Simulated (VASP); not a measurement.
Wanted: the native input for a VASP 6.6.1 run.

| Item | Value |
| --- | --- |
| Task | relaxation of cell and atoms |
| Functional | PBEsol |
| Potentials or basis | VASP PAW PBE potentials, release 64 (Hf_pv) |
| Cutoff | 500 eV |
| k mesh | 18 × 18 × 18 |
| Occupations | gaussian, width 0.1 eV |
| Spin | no spin polarisation |
| Target pressure | 100 GPa |
| Dipole correction | no |
| Further INCAR settings | ALGO = Normal; EDIFF = 1e-07; IBRION = 2; EDIFFG = -0.004; NSW = 70; ISIF = 3 |

The structure of Hf lies in POSCAR:

```
Hf
1.0
   -1.5393526023      1.5393526023      1.5393526023
    1.5393526023     -1.5393526023      1.5393526023
    1.5393526023      1.5393526023     -1.5393526023
Hf
1
Direct
    0.0000000000      0.0000000000      0.0000000000
```

This isn't the form of Hf at room conditions, which is hcp.

These files were run (other wordings do the same):

INCAR

```
SYSTEM = Hf
PREC = Accurate
ENCUT = 500
EDIFF = 1E-7
ISMEAR = 0
SIGMA = 0.1
LREAL = .False.
LASPH = .True.
NELM = 120
ALGO = Normal
ISIF = 3
LWAVE = .False.
LCHARG = .False.
GGA = PS
IBRION = 2
NSW = 70
EDIFFG = -0.004
PSTRESS = 1000.0
GGA_COMPAT = .False.
NELMIN = 4
```

KPOINTS

```
Automatic mesh
0
Gamma
  18 18 18
  0 0 0
```

Potentials or basis: VASP PAW PBE potentials, release 64 (Hf_pv).

Launch:

```console
$ cat potpaw_PBE.64/Hf_pv/POTCAR > POTCAR
$ mpirun -np 1 vasp_std > vasp.out
```

It gave:

```
Relaxed volume                                             : 13.62 Å³/atom
Relaxed cell                                               : a = 2.606 Å, b = 2.606 Å, c = 2.606 Å, α = 109.47°, β = 109.47°, γ = 109.47°
Space group after relaxing (to 0.1 Å)                      : Im-3m (No. 229)
Energy change on relaxing (the run minimises the enthalpy) : +526.7 meV/atom
Ionic steps                                                : 5
Pressure after relaxing                                    : 100.0 GPa
Band gap on the k mesh                                     : zero (bands 5 and 6 overlap by 2.95 eV)
```

Caveat: the cell is relaxed towards a set pressure, so the run minimises the enthalpy, not the energy; the PAW data sets were made with another functional, which shifts forces and pressure a little; spin-orbit coupling is left out, which moves the levels of the heavy elements.

Run time: 35 s on 1 thread of Intel Xeon 8259CL, on a shared host, peak memory 0.16 GiB.
